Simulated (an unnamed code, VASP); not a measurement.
BaAs: VASP beside the unnamed code

File INCAR:

```
SYSTEM = BaAs
PREC = Accurate ; ENCUT = 510
EDIFF = 1E-7 ; ISMEAR = 0
SIGMA = 0.1 ; LREAL = .FALSE.
LASPH = .TRUE. ; NELM = 120
ALGO = Normal ; ISIF = 3
LWAVE = .FALSE. ; LCHARG = .FALSE.
GGA = PE ; IBRION = 2
NSW = 90 ; EDIFFG = -0.04
GGA_COMPAT = .FALSE. ; NELMIN = 4
```

File KPOINTS:

```
Automatic mesh
0
G
  4 4 4
  0 0 0
```

Contents of POSCAR:

```
BaAs
1.0
    2.1344094600     -6.1073581800      0.0000000000
    2.1344094600      6.1073581800      0.0000000000
    0.0000000000      0.0000000000      4.7142446400
Ba As
2 2
Direct
    0.3565043900      0.6434956100      0.2500000000
    0.6434956100      0.3565043900      0.7500000000
    0.8868549900      0.1131450100      0.7500000000
    0.1131450100      0.8868549900      0.2500000000
```

Input for the unnamed code:

```yaml
crystal:
  lattice:
    - [2.13440946, -6.10735818, 0.0]
    - [2.13440946, 6.10735818, 0.0]
    - [0.0, 0.0, 4.71424464]
  atoms:
    - { symbol: Ba, position: [0.35650439, 0.64349561, 0.25] }
    - { symbol: Ba, position: [0.64349561, 0.35650439, 0.75] }
    - { symbol: As, position: [0.88685499, 0.11314501, 0.75] }
    - { symbol: As, position: [0.11314501, 0.88685499, 0.25] }
basis:
  ecutwfc: 420
kpoints:
  mp_grid: { grid: [4, 4, 4] }
hamiltonian:
  xc: pbe
scf:
  occupations: { method: gaussian, width: 0.1 }
  lower_state_search: "off"
output:
  forces: true
  stress: true
  eigenvalues: true
relax:
  adjacent_minimum: "off"
  f_tol: 0.04
  max_steps: 70
  cell: { stress_tol: 0.4 }
```

Change from the starting cell: species swapped into the TlCl type (Cmcm, No. 63).

Alike in both runs: task relaxation of cell and atoms; functional PBE; k mesh 4 × 4 × 4; occupations gaussian, width 0.1 eV; no spin polarisation.

```csv
,VASP,unnamed code
version,VASP 6.6.1,unnamed code
potentials or method,"VASP PAW PBE potentials, release 64 (Ba_sv, As_d)","scalar-relativistic, plane waves, PAW"
plane-wave cutoff (eV),510,420
valence electrons in the cell,50,50
```

```tsv
	VASP	unnamed code	unnamed code less VASP
gap on the k mesh at the Fermi level, each at its own relaxed structure (eV)	none	none	-
relaxed volume (Å³/atom)	33.79	33.26	-0.530
relaxed length of the cell vector where the two differ most in proportion (Å)	4.551	4.516	-0.0350
```

A gap of «none» marks a metal or a gap that the smearing closes.

The k mesh is coarse, so the values compare programs but aren't converged. Spin-orbit coupling is off throughout.

Cost of the runs:

|  | VASP | unnamed code |
| --- | --- | --- |
| wall time | not given | 29 s |
| run on | 1 core | 1 thread |
| processor | Intel Xeon Platinum 8259CL (Skylake/Cascade Lake) | Intel Xeon 6975P-C (Granite Rapids) |
| launch command | `mpirun -np 1 vasp_std > vasp.out` | `dft run input.yaml --threads 1 --pin off --max-ram 2048MiB --backend cpu --events-out ev --progress --plain --runs-dir out` |

Each time is that of a single run on a host shared with other jobs, which can slow it. The unnamed code's time covers its whole relaxation, of 9 steps. The unnamed code was a development build. These times show the scale of the cost.
